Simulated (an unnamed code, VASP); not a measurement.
**KRu in VASP and in the unnamed code**

```
CELL_PARAMETERS angstrom
1.63382 0.94328 5.20400
-1.63382 0.94328 5.20400
0.00000 -1.88657 5.20400
ATOMIC_POSITIONS crystal
K 0.00000 0.00000 0.00000
Ru 0.50000 0.50000 0.50000
```

Alike in both runs: task relaxation of cell and atoms; functional PBE; k mesh 6 × 6 × 6; occupations gaussian, width 0.1 eV; no spin polarisation.

|  | VASP | unnamed code |
| --- | --- | --- |
| version | VASP 6.6.1 | unnamed code |
| potentials or method | VASP PAW PBE potentials, release 64 (K_sv, Ru_pv), cutoff 600 eV | scalar-relativistic, plane waves, PAW |
| valence electrons in the cell | 23 | 25 |

The unnamed code gave:

```
gap on the k mesh at the Fermi level, each at its own relaxed structure (eV) : none
relaxed volume (Å³/atom)                                                     : 19.81
relaxed length of the cell vector where the two differ most in proportion (Å)              : 5.976
```

**Question.** Estimate VASP's values.

**Answer.** gap on the k mesh at the Fermi level, each at its own relaxed structure (eV): none; relaxed volume (Å³/atom): 19.93; relaxed length of the cell vector where the two differ most in proportion (Å): 5.986.

A gap of «none» marks a metal or a gap that the smearing closes. VASP's potentials hold 23 valence electrons a cell and the unnamed code's 25, so a difference there can come from the potentials and not from the codes.

The k mesh is coarse, so the values compare programs but aren't converged. Noted on VASP's run: the volume moved by over 15 %.

How long it took:

|  | VASP | unnamed code |
| --- | --- | --- |
| wall time | not given | 10 s |
| run on | 1 core | 1 thread |
| processor | Intel Xeon Platinum 8488C (Sapphire Rapids) | Arm Neoverse V2 |
| launch command | `mpirun -np 1 vasp_std > vasp.out` | `dft run input.yaml --threads 1 --pin off --max-ram 2560MiB --backend cpu --events-out ev --progress --plain --runs-dir out` |

Each run was timed once on a shared host, so it is rough. The unnamed code's time covers its whole relaxation, of 7 steps. The unnamed code was a development build. These times show the scale of the cost.
